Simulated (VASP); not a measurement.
Mg4Se, 10 atoms in the cell. The structure is hexagonal, space group P-62m (No. 189). The conventional cell has a = 7.463 Å, b = 7.463 Å, c = 5.331 Å, α = 90.00°, β = 90.00°, γ = 120.00°. Within 3.6 Å of Mg (site symmetry m2m) lie 2 Se at 2.73 Å and 6 Mg at 3.27 to 3.56 Å. Mg (site symmetry m2m) has 8 Mg at 2.93 to 3.27 Å and 4 Se at 3.99 Å within 4.0 Å. Mg (site symmetry -6) has 2 Se at 2.67 Å and 3 Mg at 2.97 Å within 3.5 Å. Within 3.5 Å of Se (site symmetry -6) lie 5 Mg at 2.67 to 2.73 Å. The cell was generated, and may not be a known phase.

| Quantity | Value |
| --- | --- |
| Program | VASP 6.6.1 |
| Task | single point |
| Functional | PBE |
| Potentials or basis | VASP PAW PBE potentials, release 64 (Mg, Se) |
| Cutoff | 600 eV |
| k mesh | 3 × 3 × 4 |
| Occupations | gaussian, width 0.2 eV |
| Spin | no spin polarisation |
| Dipole correction | no |
| Further INCAR settings | ALGO = Normal; EDIFF = 1e-06; NBANDS = 25 |

Potentials or basis: VASP PAW PBE potentials, release 64 (Mg, Se).

Command:

```console
$ cat potpaw_PBE.64/Mg/POTCAR potpaw_PBE.64/Se/POTCAR > POTCAR
$ mpirun -np 1 vasp_std > vasp.out
```

Hardware: 1 thread of Intel Xeon 8481C (shared host).

Task: How long does it take, and how much memory?

Result: Wall time 110 s on 1 thread of Intel Xeon 8481C, on a shared host, peak memory 0.44 GiB. Counts: scf iterations 13, k points 9.
